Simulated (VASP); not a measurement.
# Cr (I4/mmm) in VASP: notebook

Runs on Cr. Level: PBEsol. Tasks: single point.

Everything below comes from runs of VASP 6.6.1. Logs are shortened: lines on timing, memory, paths and dates and some standing lists are left out, and cuts for length are marked.

### Step 1. The cell of the first run

It takes space group I4/mmm (No. 139, tetragonal). Conventional cell: a = 2.812 Å, b = 2.812 Å, c = 2.884 Å, α = 90.00°, β = 90.00°, γ = 90.00°. Cr (site symmetry 4/mmm) has 14 Cr at 2.46 to 2.88 Å within 3.2 Å.

### Step 2. Single point, PBEsol (strain -0.025 along x and y, +0.000 along z)

INCAR

```
ALGO = Fast
EDIFF = 1E-6
ENCUT = 520
GGA = PS
ISIF = 2
ISMEAR = 0
LASPH = T
LCHARG = F
LREAL = F
LWAVE = F
NBANDS = 12
NELM = 100
PREC = Accurate
SIGMA = 0.15
```

KPOINTS

```
k-points
0
Gamma
  24 24 24
```

POSCAR

```
Cr
1.0
   -1.4059012500      1.4059012500      1.4419500000
    1.4059012500     -1.4059012500      1.4419500000
    1.4059012500      1.4059012500     -1.4419500000
Cr
1
Direct
    0.0000000000      0.0000000000      0.0000000000
```

Potentials or basis: VASP PAW PBE potentials, release 64 (Cr_pv).

The run is started by

```bash
cat potpaw_PBE.64/Cr_pv/POTCAR > POTCAR
mpirun -np 1 vasp_std > vasp.out
```

OUTCAR:

```text
EDIFF = 1E-6
   ENCUT = 520
   GGA = PS
   ISIF = 2
   ISMEAR = 0
   LASPH = T
   LREAL = F
   NELM = 100
   PREC = Accurate

 ion  position               nearest neighbor table
   1  0.000  0.000  0.000-

  LATTYP: Found a body centered tetragonal cell.
 ALAT       =     2.8118025000
 C/A-ratio  =     1.0256410256

  Lattice vectors:

 A1 = (  -1.4059012500,   1.4059012500,   1.4419500000)
 A2 = (   1.4059012500,  -1.4059012500,   1.4419500000)
 A3 = (   1.4059012500,   1.4059012500,  -1.4419500000)

Analysis of symmetry for initial positions (statically):
=====================================================================
 Subroutine PRICEL returns:
 Original cell was already a primitive cell.

 Routine SETGRP: Setting up the symmetry group for a
 body centered tetragonal supercell.

 Subroutine GETGRP returns: Found 16 space group operations
 (whereof 16 operations were pure point group operations)
 out of a pool of 16 trial point group operations.

The static configuration has the point symmetry D_4h.

Analysis of symmetry for dynamics (positions and initial velocities):
=====================================================================
 Subroutine PRICEL returns:
 Original cell was already a primitive cell.

 Routine SETGRP: Setting up the symmetry group for a
 body centered tetragonal supercell.

 Subroutine GETGRP returns: Found 16 space group operations
 (whereof 16 operations were pure point group operations)
 out of a pool of 16 trial point group operations.

The dynamic configuration has the point symmetry D_4h.

 Subroutine INISYM returns: Found 16 space group operations
 (whereof 16 operations are pure point group operations),
 and found     1 'primitive' translations

----------------------------------------------------------------------------------------

                                     Primitive cell

  volume of cell :      11.4004

  direct lattice vectors                    reciprocal lattice vectors
    -1.405901250  1.405901250  1.441950000     0.000000000  0.355643755  0.346752661
     1.405901250 -1.405901250  1.441950000     0.355643755  0.000000000  0.346752661
     1.405901250  1.405901250 -1.441950000     0.355643755  0.355643755  0.000000000

  length of vectors
     2.456081524  2.456081524  2.456081524     0.496709058  0.496709058  0.502956222

  position of ions in fractional coordinates (direct lattice)
     0.000000000  0.000000000  0.000000000

  ion indices of the primitive-cell ions
   primitive index   ion index
                 1           1

----------------------------------------------------------------------------------------

 KPOINTS: k-points

Automatic generation of k-mesh.
 Grid dimensions read from file:
 generate k-points for:   24   24   24

 Generating k-lattice:

  Cartesian coordinates                     Fractional coordinates (reciprocal lattice)
     0.000000000  0.014818490  0.014448028     0.041666667  0.000000000 -0.000000000
     0.014818490  0.000000000  0.014448028     0.000000000  0.041666667 -0.000000000
     0.014818490  0.014818490  0.000000000     0.000000000  0.000000000  0.041666667

  Length of vectors
     0.020696211  0.020696211  0.020956509

  Shift w.r.t. Gamma in fractional coordinates (k-lattice)
     0.000000000  0.000000000  0.000000000

 Subroutine IBZKPT returns following result:
 ===========================================

 Found   1063 irreducible k-points:

 Following reciprocal coordinates:
            Coordinates               Weight
  0.000000  0.000000  0.000000      1.000000
  0.041667  0.000000 -0.000000      8.000000
  0.083333  0.000000  0.000000      8.000000
  0.125000  0.000000  0.000000      8.000000
  0.166667  0.000000  0.000000      8.000000
  0.208333  0.000000  0.000000      8.000000
[... 16 lines left out ...]
  0.416667  0.041667  0.000000     16.000000
  0.458333  0.041667  0.000000     16.000000
 [... further k-points ...]
   k-points           NKPTS =   1063   k-points in BZ     NKDIM =   1063   number of bands    NBANDS=     12
   number of dos      NEDOS =    301   number of ions     NIONS =      1
   total plane-waves  NPLWV =   5832
   dimension x,y,z NGX =    18 NGY =   18 NGZ =   18
   dimension x,y,z NGXF=    36 NGYF=   36 NGZF=   36
   ions per type =               1
   NGX,Y,Z   is equivalent  to a cutoff of  12.18, 12.18, 12.18 a.u.
   NGXF,Y,Z  is equivalent  to a cutoff of  24.37, 24.37, 24.37 a.u.
 SYSTEM =  unknown system
   PREC   = accura    normal or accurate (medium, high low for compatibility)
   ISTART =      0    job   : 0-new  1-cont  2-samecut
   ICHARG =      2    charge: 1-file 2-atom 10-const
   ISPIN  =      1    spin polarized calculation?
   LNONCOLLINEAR =      F non collinear calculations
   LSORBIT =      F    spin-orbit coupling
   LASPH  =      T    aspherical Exc in radial PAW
   ENCUT  =  520.0 eV  38.22 Ry    6.18 a.u.   4.57  4.57  4.57*2*pi/ulx,y,z
   NELM   =    100;   NELMIN=  2; NELMDL= -5     # of ELM steps
   EDIFF  = 0.1E-05   stopping-criterion for ELM
   LREAL  =      F    real-space projection
   EDIFFG = 0.1E-04   stopping-criterion for IOM
   NSW    =      0    number of steps for IOM
   IBRION =     -1    ionic relax: 0-MD 1-quasi-New 2-CG
   NFREE  =      0    steps in history (QN), initial steepest desc. (CG)
   ISIF   =      2    stress and relaxation
   ISYM   =      2    0-nonsym 1-usesym 2-fastsym
   POTIM  = 0.5000    time-step for ionic-motion
   TEBEG  =    0.0;   TEEND  =   0.0 temperature during run
   PSTRESS=    0.0 pullay stress
   NELECT =      12.0000    total number of electrons
   NUPDOWN=      -1.0000    fix difference up-down
   EMIN   =  10.00;   EMAX   =-10.00  energy-range for DOS
   EFERMI =   0.00;   METHOD = LEGACY
   ISMEAR =     0;   SIGMA  =   0.15  broadening in eV -4-tet -1-fermi 0-gaus
   EFERMI_NEDOS =   21; number of points for ismear=-14 and -15
   IALGO  =     68    algorithm
   IMIX   =      4    mixing-type and parameters
     AMIX     =   0.40;   BMIX     =  1.00
     AMIX_MAG =   1.60;   BMIX_MAG =  1.00
  volume/ion in A,a.u.               =      11.40        76.93
  Fermi-wavevector in a.u.,A,eV,Ry     =   1.665311  3.146981 37.732495  2.773260
  Thomas-Fermi vector in A             =   2.751703
   LORBIT       =      0    0 simple, 1 ext, 2 COOP (PROOUT), +10 PAW based schemes
   GGA     = PS    functional components
   LHFCALC =     F    Hartree Fock is set to
   AEXX    =    0.0000 exact exchange contribution
   IVDW    =     0    specifies the selected vdW correction
   LEPSILON=     F    determine dielectric tensor
   LRPA    =     F    only Hartree local field effects (RPA)
 non-spin polarized calculation
 RMM-DIIS sequential band-by-band and
 Gauss-broadening in eV      SIGMA  =   0.15
  energy-cutoff  :      520.00
  volume of cell :       11.40
 maximum number of plane-waves:       329
   NGX =  9   NGY =  9   NGZ =  9

 number of electron      12.0000000 magnetization

 Free energy of the ion-electron system (eV)
  ---------------------------------------------------
  ext. energy  EPLUGINS =         0.00000000
  ---------------------------------------------------
  free energy    TOTEN  =       -10.23587132 eV

  energy without entropy =      -10.22863958  energy(sigma->0) =      -10.23225545

 E-fermi :  11.0246     XC(G=0): -13.9111

 val. band max:       11.0238171515   @ k =  -0.2083  -0.2917   0.1667
 cond. band min:      11.0299270266   @ k =  -0.2917   0.3333   0.2500
 fundamental gap:      0.0061098751
 Fermi energy:        11.0246151512

 k-point     1 :       0.0000    0.0000    0.0000
  band No.  band energies     occupation
      1     -31.5604      2.00000
      2     -31.5499      2.00000
      3     -31.5499      2.00000
      4       3.0809      2.00000
      5      10.0188      2.00000
      6      10.0188      2.00000
      7      10.2269      2.00000
      8      12.0296      0.00000
      9      12.2485      0.00000
     10      18.1024      0.00000
     11      33.0297      0.00000
     12      33.6007      0.00000

 k-point     2 :       0.0417    0.0000   -0.0000
  band No.  band energies     occupation
      1     -31.5738      2.00000
      2     -31.5550      2.00000
      3     -31.5538      2.00000
      4       3.1580      2.00000
      5      10.0153      2.00000
      6      10.0245      2.00000
      7      10.2442      2.00000
      8      12.0040      0.00000
      9      12.2396      0.00000
     10      18.1023      0.00000
     11      32.9464      0.00000
     12      33.5008      0.00000

 k-point     3 :       0.0833    0.0000    0.0000
  band No.  band energies     occupation
      1     -31.6233      2.00000
      2     -31.5700      2.00000
      3     -31.5549      2.00000
      4       3.3857      2.00000
      5       9.9813      2.00000
      6       9.9996      2.00000
      7      10.3571      2.00000
      8      11.9290      0.00000
      9      12.2249      0.00000
     10      18.1023      0.00000
     11      32.5704      0.00000
     12      33.2925      0.00000
[... 286 lines left out ...]
 k-point    23 :       0.4167    0.0417    0.0000
  band No.  band energies     occupation
      1     -32.4829      2.00000
      2     -31.8396      2.00000
      3     -31.5635      2.00000
      4       6.5549      2.00000
      5       8.6499      2.00000
      6      11.3395      0.00299
      7      12.0435      0.00000
      8      12.5852      0.00000
      9      13.8836      0.00000
     10      18.1005      0.00000
     11      21.7004      0.00000
     12      28.4400      0.00000

 k-point    24 :       0.4583    0.0417    0.0000
  band No.  band energies     occupation
      1     -32.5138      2.00000
      2     -31.8496      2.00000
      3     -31.5638      2.00000
      4       6.5482      2.00000
      5       8.6035      2.00000
      6      11.6757      0.00000
      7      12.0432      0.00000
      8      12.6756      0.00000
      9      14.0742      0.00000
     10      18.0999      0.00000
     11      21.0832      0.00000
     12      28.2607      0.00000

 [... further k-points ...]
[... 5 lines left out ...]
  --------------------------------------------------------------------------------------
  -------------------------------------------------------------------------------------
  Total       -0.2239565     -0.2239565     -0.8672473      0.0000000     -0.0000000      0.0000000
  in kB      -31.4741811    -31.4741811   -121.8803571      0.0000000     -0.0000000      0.0000000
  external PRESSURE =     -61.6095731 kB  Pullay stress =       0.0000000 kB

 VOLUME and BASIS-vectors are now :
 -----------------------------------------------------------------------------
  energy-cutoff  :      520.00
  volume of cell :       11.40
      direct lattice vectors                 reciprocal lattice vectors
    -1.405901250  1.405901250  1.441950000     0.000000000  0.355643755  0.346752661
     1.405901250 -1.405901250  1.441950000     0.355643755  0.000000000  0.346752661
     1.405901250  1.405901250 -1.441950000     0.355643755  0.355643755  0.000000000

 POSITION                                       TOTAL-FORCE (eV/Angst)
 -----------------------------------------------------------------------------------
      0.00000      0.00000      0.00000         0.000000      0.000000     -0.000000
 -----------------------------------------------------------------------------------
    total drift:                                0.000000      0.000000      0.000000

  FREE ENERGIE OF THE ION-ELECTRON SYSTEM (eV)
  ---------------------------------------------------
  free  energy   TOTEN  =       -10.2358713215 eV

  energy  without entropy=      -10.2286395778  energy(sigma->0) =      -10.23225545
```

Run time: 1.9 min. Hardware: 1 thread of Intel Xeon Platinum 8375C at 2.90GHz (Ice Lake), shared host; peak memory 0.24 GiB.

Results:

| Item | Value |
| --- | --- |
| Free energy | -10.2359 eV |
| Pressure | -6.2 GPa |
| Band gap on the k mesh | zero (band 6 reaches 13.49 eV, above the bottom of band 7 at 10.21 eV) |

Stress tensor (GPa, compression positive):
```
 -3.15   0.00   0.00
  0.00  -3.15   0.00
  0.00   0.00 -12.19
```

Caveat: the cell differs from its parent crystal (strain -0.025 along x and y, +0.000 along z); the PAW data sets were made with another functional, which shifts forces and pressure a little; the run has no spin polarisation.

### Step 3. Single point, PBEsol (strain +0.000 along x and y, -0.025 along z)

INCAR

```
ALGO     = Fast           # electronic algorithm
EDIFF    = 1E-6           # SCF threshold, eV
ENCUT    = 520            # plane-wave cutoff, eV
GGA      = PS             # functional
ISIF     = 2              # what is computed and relaxed
ISMEAR   = 0              # smearing method
LASPH    = True           # aspherical terms in the spheres
LCHARG   = False          # write CHGCAR
LREAL    = False          # projectors in reciprocal space
LWAVE    = False          # write WAVECAR
NBANDS   = 12             # bands
NELM     = 80             # most SCF steps
PREC     = Accurate       # precision mode
SIGMA    = 0.15           # smearing width, eV
```

KPOINTS is that of step 2.

POSCAR

```
Cr
1.0
   -1.4419500000      1.4419500000      1.4059012500
    1.4419500000     -1.4419500000      1.4059012500
    1.4419500000      1.4419500000     -1.4059012500
Cr
1
Direct
    0.0000000000      0.0000000000      0.0000000000
```

Potentials or basis: VASP PAW PBE potentials, release 64 (Cr_pv).

The run is started by

```bash
cat potpaw_PBE.64/Cr_pv/POTCAR > POTCAR
mpirun -np 1 vasp_std > vasp.out
```

Run time: 1.8 min. Hardware: 1 thread of Intel Xeon Platinum 8375C at 2.90GHz (Ice Lake), shared host; peak memory 0.24 GiB.

The run converged. Its results:

- Free energy: -10.2183 eV
- Pressure: -12.4 GPa
- Band gap on the k mesh: zero (band 6 reaches 13.06 eV, above the bottom of band 7 at 9.81 eV)

Stress tensor (GPa, compression positive):
```
-15.35   0.00   0.00
  0.00 -15.35   0.00
  0.00   0.00  -6.56
```

Levels at points of the mesh, in eV from the Fermi level:
| k point | band 4 | band 5 | band 6 | band 7 | band 8 | band 9 |
| --- | --- | --- | --- | --- | --- | --- |
| (0.00, 0.00, 0.00) | -7.85 | -1.04 | -0.83 | -0.83 | 0.97 | 1.19 |
| (0.50, 0.00, 0.00) | -4.41 | -2.51 | 1.13 | 1.15 | 1.50 | 2.81 |
| (0.50, 0.50, 0.00) | -4.39 | -2.26 | 0.91 | 0.95 | 1.35 | 2.78 |
| (0.50, 0.50, 0.50) | -4.32 | -4.24 | 2.40 | 2.40 | 2.45 | 7.06 |

Caveat: the cell differs from its parent crystal (strain +0.000 along x and y, -0.025 along z); the PAW data sets were made with another functional, which shifts forces and pressure a little; the run has no spin polarisation. Spin polarisation is off, so any magnetic state and its effect on volume and gap are missing.

### Step 4. Single point, PBEsol (strain -0.025 along x and y, +0.025 along z)

INCAR

```
PREC = Accurate
ENCUT = 520
EDIFF = 1E-6
ISMEAR = 0
SIGMA = 0.15
LREAL = F
LASPH = T
NELM = 80
ALGO = Fast
ISIF = 2
LWAVE = F
LCHARG = F
GGA = PS
NBANDS = 12
```

KPOINTS

```
Automatic mesh
0
Gamma
  24 24 24
```

POSCAR

```
Cr
1.0
   -1.4059012500      1.4059012500      1.4779987500
    1.4059012500     -1.4059012500      1.4779987500
    1.4059012500      1.4059012500     -1.4779987500
Cr
1
Direct
    0.0000000000      0.0000000000      0.0000000000
```

The run is started by

```bash
cat potpaw_PBE.64/Cr_pv/POTCAR > POTCAR
mpirun -np 1 vasp_std > vasp.out
```

Wall time 2.3 min (1 thread of Intel Xeon Platinum 8375C at 2.90GHz (Ice Lake), shared host); peak memory 0.24 GiB.

It converged, with:

- Free energy: -10.2041 eV
- Pressure: -12.0 GPa
- Band gap on the k mesh: zero (band 6 reaches 13.03 eV, above the bottom of band 7 at 9.99 eV)

Stress tensor (GPa, compression positive):
```
 -6.58   0.00   0.00
  0.00  -6.58   0.00
  0.00   0.00 -22.80
```

Levels at points of the mesh, in eV from the Fermi level:
```tsv
k point	band 4	band 5	band 6	band 7	band 8	band 9
(0.00, 0.00, 0.00)	-7.85	-1.01	-1.01	-0.63	0.87	1.28
(0.50, 0.00, 0.00)	-4.38	-2.26	0.85	0.93	1.46	2.77
(0.50, 0.50, 0.00)	-4.43	-2.73	1.38	1.38	1.57	2.84
(0.50, 0.50, 0.50)	-4.36	-4.20	2.36	2.46	2.46	7.07
```

Caveat: the cell differs from its parent crystal (strain -0.025 along x and y, +0.025 along z); the PAW data sets were made with another functional, which shifts forces and pressure a little; the run has no spin polarisation. Spin polarisation is off, so any magnetic state and its effect on volume and gap are missing.

### Step 5. Summary

| cell | gap on the mesh (eV) | pressure (GPa) |
| --- | --- | --- |
| a = 2.456 Å, angles 110.2, 110.2, 108.1°, 1 atom | none | -6.2 |
| a = 2.477 Å, angles 108.8, 108.8, 110.8°, 1 atom | none | -12.4 |
| a = 2.477 Å, angles 110.8, 110.8, 106.7°, 1 atom | none | -12.0 |

Alike in all rows: task single point; level PBEsol; potentials or basis VASP PAW PBE potentials, release 64 (Cr_pv); no spin polarisation; k mesh 24 × 24 × 24; cutoff (eV) 520; smearing gaussian 0.15 eV.

Caveats: the PAW data sets were made with another functional, which shifts forces and pressure a little; the run has no spin polarisation.

Total energies depend on the potentials used, so only differences within one code and one set of settings carry meaning.
